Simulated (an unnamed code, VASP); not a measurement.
TlGa: VASP beside the unnamed code

```xyz
2
Lattice="3.2882 0.0000 0.0000 -1.6441 2.8476 0.0000 0.0000 0.0000 5.4768" Properties=species:S:1:pos:R:3 pbc="T T T"
Tl    0.0000    1.8984    2.7384
Ga    0.0000    0.0000    0.0000
```

Change from the starting cell: species swapped into the YEr type (P-6m2, No. 187).

Alike in both runs: task relaxation of cell and atoms; functional PBE; k mesh 18 × 18 × 10; occupations gaussian, width 0.1 eV; no spin polarisation.

|  | VASP | unnamed code |
| --- | --- | --- |
| version | VASP 6.6.1 | unnamed code |
| potentials or method | VASP PAW PBE potentials, release 64 (Tl_d, Ga_d) | scalar-relativistic, plane waves, PAW |
| plane-wave cutoff (eV) | 600 | 420 |
| valence electrons in the cell | 26 | 26 |

```tsv
	VASP	unnamed code	unnamed code less VASP
gap on the k mesh at the Fermi level, each at its own relaxed structure (eV)	none	none	-
relaxed volume (Å³/atom)	25.97	25.97	+0.005
relaxed length of the cell vector where the two differ most in proportion (Å)	5.246	5.241	-0.0053
```

A gap of «none» marks a metal or a gap that the smearing closes.

Spin-orbit coupling is off throughout.

How long it took:

|  | VASP | unnamed code |
| --- | --- | --- |
| wall time | not given | 83 s |
| run on | 1 core | 1 thread |
| processor | Intel Xeon 8259CL | Intel Xeon Platinum 8488C (Sapphire Rapids) |
| launch command | `mpirun -np 1 vasp_std > vasp.out` | `dft run input.yaml --threads 1 --pin off --max-ram 2560MiB --backend cpu --events-out ev --progress --plain --runs-dir out` |

Each time is that of a single run on a host shared with other jobs, which can slow it. The unnamed code's time covers its whole relaxation, of 7 steps. The unnamed code was a development build. These times show the scale of the cost.
